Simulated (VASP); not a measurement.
# MoS2 (w_h.pb) in VASP: single point with PBEsol+D3(BJ)

Aim: the single point of MoS2 (w_h.pb) with PBEsol+D3(BJ).

All numbers are computed with VASP 6.6.1; they aren't measurements. Logs are shortened: lines on timing, memory, paths and dates and some standing lists are left out, and cuts for length are marked.

### 1 The cell of the first run

The cell holds a slab with vacuum, 3 atoms: a = 3.140 Å, b = 3.140 Å, c = 25.049 Å, α = 90.00°, β = 90.00°, γ = 120.00°.

### 2 Single point, PBEsol+D3(BJ)

Contents of INCAR:

```
PREC = Accurate ; ENCUT = 400
EDIFF = 1E-6 ; ISMEAR = 0
SIGMA = 0.04 ; LREAL = F
LASPH = T ; NELM = 120
ALGO = Normal ; ISIF = 2
LWAVE = F ; LCHARG = F
LDIPOL = T ; IDIPOL = 3
DIPOL = 0.5 0.5 0.647 ; GGA = PS
IVDW = 12 ; NBANDS = 20
GGA_COMPAT = F ; NELMDL = -8
```

Contents of KPOINTS:

```
Automatic mesh
0
Gamma
  12 12 1
```

Contents of POSCAR:

```
MoS2
1.0
    1.5697548269      2.7188951156      0.0000000000
   -3.1395096538      0.0000000000      0.0000000000
    0.0000000000      0.0000000000     25.0491205147
S Mo
2 1
Direct
    0.3333333333      0.6666666667      0.5841352421
    0.3333333333      0.6666666667      0.7096762791
    1.0000000000      0.0000000000      0.6478359075
```

Potentials or basis: VASP PAW PBE potentials, release 64 (S, Mo_sv).

Command:

```bash
cat potpaw_PBE.64/S/POTCAR potpaw_PBE.64/Mo_sv/POTCAR > POTCAR
mpirun -np 1 vasp_std > vasp.out
```

OUTCAR:

```text
PREC = Accurate
   ENCUT = 400
   EDIFF = 1E-6
   ISMEAR = 0
   LREAL = F
   LASPH = T
   NELM = 120
   ISIF = 2
   GGA = PS
   IVDW = 12
   NELMDL = -8
 IVDW          = 12

 ion  position               nearest neighbor table
   1  0.333  0.667  0.584-   3 2.41   3 2.41   3 2.41
   2  0.333  0.667  0.710-   3 2.38   3 2.38   3 2.38
   3  0.000  0.000  0.648-   2 2.38   2 2.38   2 2.38   1 2.41   1 2.41   1 2.41

  LATTYP: Found a hexagonal cell.
 ALAT       =     3.1395096538
 C/A-ratio  =     7.9786728748

  Lattice vectors:

 A1 = (   1.5697548269,   2.7188951156,   0.0000000000)
 A2 = (  -3.1395096538,   0.0000000000,   0.0000000000)
 A3 = (   0.0000000000,   0.0000000000,  25.0491205147)

Analysis of symmetry for initial positions (statically):
=====================================================================
 Subroutine PRICEL returns:
 Original cell was already a primitive cell.

 Routine SETGRP: Setting up the symmetry group for a
 hexagonal supercell.

 Subroutine GETGRP returns: Found  6 space group operations
 (whereof  6 operations were pure point group operations)
 out of a pool of 24 trial point group operations.

The static configuration has the point symmetry C_3v.

Analysis of symmetry for dynamics (positions and initial velocities):
=====================================================================
 Subroutine PRICEL returns:
 Original cell was already a primitive cell.

 Routine SETGRP: Setting up the symmetry group for a
 hexagonal supercell.

 Subroutine GETGRP returns: Found  6 space group operations
 (whereof  6 operations were pure point group operations)
 out of a pool of 24 trial point group operations.

The dynamic configuration has the point symmetry C_3v.

 Subroutine INISYM returns: Found  6 space group operations
 (whereof  6 operations are pure point group operations),
 and found     1 'primitive' translations

----------------------------------------------------------------------------------------

                                     Primitive cell

  volume of cell :     213.8192

  direct lattice vectors                    reciprocal lattice vectors
     1.569754827  2.718895116  0.000000000     0.000000000  0.367796461  0.000000000
    -3.139509654  0.000000000  0.000000000    -0.318521078  0.183898230  0.000000000
     0.000000000  0.000000000 25.049120515     0.000000000  0.000000000  0.039921561

  length of vectors
     3.139509654  3.139509654 25.049120515     0.367796461  0.367796461  0.039921561

  position of ions in fractional coordinates (direct lattice)
     0.333333333  0.666666667  0.584135242
     0.333333333  0.666666667  0.709676279
     0.000000000  0.000000000  0.647835908

  ion indices of the primitive-cell ions
   primitive index   ion index
                 1           1
                 2           2
                 3           3

----------------------------------------------------------------------------------------

 KPOINTS: Automatic mesh

Automatic generation of k-mesh.
 Grid dimensions read from file:
 generate k-points for:   12   12    1

 Generating k-lattice:

  Cartesian coordinates                     Fractional coordinates (reciprocal lattice)
     0.000000000  0.030649705  0.000000000     0.083333333  0.000000000  0.000000000
    -0.026543423  0.015324853  0.000000000     0.000000000  0.083333333  0.000000000
     0.000000000  0.000000000  0.039921561     0.000000000  0.000000000  1.000000000

  Length of vectors
     0.030649705  0.030649705  0.039921561

  Shift w.r.t. Gamma in fractional coordinates (k-lattice)
     0.000000000  0.000000000  0.000000000

 Subroutine IBZKPT returns following result:
 ===========================================

 Found     19 irreducible k-points:

 Following reciprocal coordinates:
            Coordinates               Weight
  0.000000  0.000000  0.000000      1.000000
  0.083333  0.000000  0.000000      6.000000
  0.166667  0.000000  0.000000      6.000000
  0.250000  0.000000  0.000000      6.000000
  0.333333  0.000000  0.000000      6.000000
  0.416667  0.000000  0.000000      6.000000
[... 11 lines left out ...]
  0.333333  0.250000  0.000000     12.000000
  0.333333  0.333333  0.000000      2.000000
   k-points           NKPTS =     19   k-points in BZ     NKDIM =     19   number of bands    NBANDS=     20
   number of dos      NEDOS =    301   number of ions     NIONS =      3
   total plane-waves  NPLWV =  67200
   dimension x,y,z NGX =    20 NGY =   20 NGZ =  168
   dimension x,y,z NGXF=    40 NGYF=   40 NGZF=  336
   ions per type =               2   1
   NGX,Y,Z   is equivalent  to a cutoff of  10.59, 10.59, 11.15 a.u.
   NGXF,Y,Z  is equivalent  to a cutoff of  21.18, 21.18, 22.30 a.u.
 SYSTEM =  unknown system
   PREC   = accura    normal or accurate (medium, high low for compatibility)
   ISTART =      0    job   : 0-new  1-cont  2-samecut
   ICHARG =      2    charge: 1-file 2-atom 10-const
   ISPIN  =      1    spin polarized calculation?
   LNONCOLLINEAR =      F non collinear calculations
   LSORBIT =      F    spin-orbit coupling
   LASPH  =      T    aspherical Exc in radial PAW
   ENCUT  =  400.0 eV  29.40 Ry    5.42 a.u.   5.12  5.12 40.85*2*pi/ulx,y,z
   NELM   =    120;   NELMIN=  2; NELMDL= -8     # of ELM steps
   EDIFF  = 0.1E-05   stopping-criterion for ELM
   LREAL  =      F    real-space projection
   EDIFFG = 0.1E-04   stopping-criterion for IOM
   NSW    =      0    number of steps for IOM
   IBRION =     -1    ionic relax: 0-MD 1-quasi-New 2-CG
   NFREE  =      0    steps in history (QN), initial steepest desc. (CG)
   ISIF   =      2    stress and relaxation
   ISYM   =      2    0-nonsym 1-usesym 2-fastsym
   POTIM  = 0.5000    time-step for ionic-motion
   TEBEG  =    0.0;   TEEND  =   0.0 temperature during run
   PSTRESS=    0.0 pullay stress
   NELECT =      26.0000    total number of electrons
   NUPDOWN=      -1.0000    fix difference up-down
   EMIN   =  10.00;   EMAX   =-10.00  energy-range for DOS
   EFERMI =   0.00;   METHOD = LEGACY
   ISMEAR =     0;   SIGMA  =   0.04  broadening in eV -4-tet -1-fermi 0-gaus
   EFERMI_NEDOS =   21; number of points for ismear=-14 and -15
   IALGO  =     38    algorithm
   IMIX   =      4    mixing-type and parameters
     AMIX     =   0.40;   BMIX     =  1.00
     AMIX_MAG =   1.60;   BMIX_MAG =  1.00
  volume/ion in A,a.u.               =      71.27       480.97
  Fermi-wavevector in a.u.,A,eV,Ry     =   0.811055  1.532672  8.950054  0.657810
  Thomas-Fermi vector in A             =   1.920344
   LORBIT       =      0    0 simple, 1 ext, 2 COOP (PROOUT), +10 PAW based schemes
   GGA     = PS    functional components
   LHFCALC =     F    Hartree Fock is set to
   AEXX    =    0.0000 exact exchange contribution
   IVDW    =    12    specifies the selected vdW correction
   LEPSILON=     F    determine dielectric tensor
   LRPA    =     F    only Hartree local field effects (RPA)
 non-spin polarized calculation
 Gauss-broadening in eV      SIGMA  =   0.04
  energy-cutoff  :      400.00
  volume of cell :      213.82
 maximum number of plane-waves:      3905
   NGX = 11   NGY = 11   NGZ = 81

 dipolmoment           0.000000      0.000000     -0.001071 electrons x Angstroem

 number of electron      26.0000000 magnetization

 dipolmoment           0.000000      0.000000      0.001652 electrons x Angstroem

 Free energy of the ion-electron system (eV)
  ---------------------------------------------------
  ext. energy  EPLUGINS =         0.00000000
  ---------------------------------------------------
  free energy    TOTEN  =       -23.41122403 eV

  energy without entropy =      -23.41122403  energy(sigma->0) =      -23.41122403

 E-fermi :  -2.4387     XC(G=0):  -3.1219

 val. band max:       -2.7424533422   @ k =   0.3333   0.3333   0.0000
 cond. band min:      -0.9037453752   @ k =   0.3333   0.3333   0.0000
 fundamental gap:      1.8387079670
 Fermi energy:        -2.4386962515

 k-point     1 :       0.0000    0.0000    0.0000
  band No.  band energies     occupation
      1     -63.4536      2.00000
      2     -37.6650      2.00000
      3     -37.3969      2.00000
      4     -37.3969      2.00000
      5     -16.9366      2.00000
      6     -15.6228      2.00000
[... 12 lines left out ...]
     19       2.8934      0.00000
     20       3.3104      0.00000

 k-point     2 :       0.0833    0.0000    0.0000
  band No.  band energies     occupation
      1     -63.4506      2.00000
      2     -37.6592      2.00000
      3     -37.4265      2.00000
      4     -37.4036      2.00000
      5     -16.8272      2.00000
      6     -15.5763      2.00000
[... 12 lines left out ...]
     19       3.0343      0.00000
     20       3.4769      0.00000

 k-point     3 :       0.1667    0.0000    0.0000
  band No.  band energies     occupation
      1     -63.4423      2.00000
      2     -37.6433      2.00000
      3     -37.5071      2.00000
      4     -37.4220      2.00000
      5     -16.5153      2.00000
      6     -15.4438      2.00000
[... 12 lines left out ...]
     19       3.4435      0.00000
     20       3.9042      0.00000

 k-point     4 :       0.2500    0.0000    0.0000
  band No.  band energies     occupation
      1     -63.4310      2.00000
      2     -37.6218      2.00000
      3     -37.6153      2.00000
      4     -37.4469      2.00000
      5     -16.0516      2.00000
      6     -15.2481      2.00000
[... 12 lines left out ...]
     19       4.0807      0.00000
     20       4.5765      0.00000

 k-point     5 :       0.3333    0.0000    0.0000
  band No.  band energies     occupation
      1     -63.4196      2.00000
      2     -37.7225      2.00000
      3     -37.5994      2.00000
      4     -37.4718      2.00000
      5     -15.5275      2.00000
      6     -15.0307      2.00000
[... 12 lines left out ...]
     19       4.7672      0.00000
     20       5.1778      0.00000

 k-point     6 :       0.4167    0.0000    0.0000
  band No.  band energies     occupation
      1     -63.4113      2.00000
      2     -37.7996      2.00000
      3     -37.5833      2.00000
      4     -37.4898      2.00000
      5     -15.0893      2.00000
      6     -14.8506      2.00000
[... 12 lines left out ...]
     19       5.0124      0.00000
     20       5.2515      0.00000

 k-point     7 :       0.5000    0.0000    0.0000
  band No.  band energies     occupation
      1     -63.4082      2.00000
      2     -37.8275      2.00000
      3     -37.5773      2.00000
      4     -37.4963      2.00000
      5     -14.9175      2.00000
      6     -14.7741      2.00000
[... 12 lines left out ...]
     19       5.1130      0.00000
     20       5.5428      0.00000
[... 162 lines left out ...]
 k-point    15 :       0.3333    0.1667    0.0000
  band No.  band energies     occupation
      1     -63.4082      2.00000
      2     -37.7738      2.00000
      3     -37.5774      2.00000
      4     -37.5526      2.00000
      5     -14.9381      2.00000
      6     -14.7597      2.00000
[... 12 lines left out ...]
     19       5.9139      0.00000
     20       6.0008      0.00000

 k-point    16 :       0.4167    0.1667    0.0000
  band No.  band energies     occupation
      1     -63.4056      2.00000
      2     -37.7924      2.00000
      3     -37.5723      2.00000
      4     -37.5643      2.00000
      5     -14.7936      2.00000
      6     -14.6811      2.00000
[... 12 lines left out ...]
     19       6.4044      0.00000
     20       6.5214      0.00000

 k-point    17 :       0.2500    0.2500    0.0000
  band No.  band energies     occupation
      1     -63.4082      2.00000
      2     -37.7484      2.00000
      3     -37.5790      2.00000
      4     -37.5774      2.00000
      5     -14.9452      2.00000
      6     -14.7545      2.00000
[... 12 lines left out ...]
     19       5.6903      0.00000
     20       6.0012      0.00000

 k-point    18 :       0.3333    0.2500    0.0000
  band No.  band energies     occupation
      1     -63.4040      2.00000
      2     -37.7535      2.00000
      3     -37.6221      2.00000
      4     -37.5694      2.00000
      5     -14.7243      2.00000
      6     -14.6221      2.00000
[... 12 lines left out ...]
     19       5.5176      0.00000
     20       6.6155      0.00000

 k-point    19 :       0.3333    0.3333    0.0000
  band No.  band energies     occupation
      1     -63.4025      2.00000
      2     -37.7207      2.00000
      3     -37.6730      2.00000
      4     -37.5665      2.00000
      5     -14.6549      2.00000
      6     -14.5574      2.00000
[... 12 lines left out ...]
     19       4.8311      0.00000
     20       6.9110      0.00000

------------------------ aborting loop because EDIFF is reached ----------------------------------------

 vacuum level on the upper side and lower side of the slab       (xc-potential included)         0.009        -0.025

 Edisp (eV)   -0.73794

 E8    (eV) :    -0.4839

  FORCE on cell =-STRESS in cart. coord.  units (eV):
  Direction    XX          YY          ZZ          XY          YZ          ZX
  --------------------------------------------------------------------------------------
  -------------------------------------------------------------------------------------
  Total      -1.08141    -1.08141    -1.07167     0.00000     0.00000     0.00000
  in kB      -8.10319    -8.10319    -8.03015     0.00000     0.00000     0.00000
  external pressure =       -8.08 kB  Pullay stress =        0.00 kB

 VOLUME and BASIS-vectors are now :
 -----------------------------------------------------------------------------
  energy-cutoff  :      400.00
  volume of cell :      213.82
      direct lattice vectors                 reciprocal lattice vectors
     1.569754827  2.718895116  0.000000000     0.000000000  0.367796461  0.000000000
    -3.139509654  0.000000000  0.000000000    -0.318521078  0.183898230  0.000000000
     0.000000000  0.000000000 25.049120515     0.000000000  0.000000000  0.039921561

 POSITION                                       TOTAL-FORCE (eV/Angst)
 -----------------------------------------------------------------------------------
     -1.56975      0.90630     14.63207         0.000000      0.000000      0.654300
     -1.56975      0.90630     17.77677        -0.000000     -0.000000      0.057055
      0.00000      0.00000     16.22772         0.000000      0.000000     -0.711355
 -----------------------------------------------------------------------------------
    total drift:                               -0.000000     -0.000000     -0.000200

  FREE ENERGIE OF THE ION-ELECTRON SYSTEM (eV)
  ---------------------------------------------------
  free  energy   TOTEN  =       -24.1491674862 eV

  energy  without entropy=      -24.1491674862  energy(sigma->0) =      -24.14916749

 vacuum level on the upper side and lower side of the slab         3.182         3.148
```

It took 57 s on 1 thread of Intel Xeon Platinum 8488C (Sapphire Rapids), shared host; peak memory 0.26 GiB.

Results:

```
Free energy                : -24.1492 eV
Largest force              : 0.711 eV/Å
Band gap on the k mesh     : 1.84 eV, direct
Dispersion energy per atom : -0.246 eV
```

Forces on the atoms (eV/Å):
```
S    0.000  0.000  0.654
S    0.000  0.000  0.057
Mo   0.000  0.000 -0.711
```

Levels at points of the mesh, in eV from the valence-band top:
```
           k point  band 11  band 12  band 13  band 14  band 15  band 16
(0.00, 0.00, 0.00)    -1.40    -1.40    -0.14     2.86     2.86     3.15
(0.50, 0.00, 0.00)    -1.98    -0.85    -0.67     2.42     2.90     3.91
```

Caveat: the PAW data sets were made with another functional, which shifts forces and pressure a little.
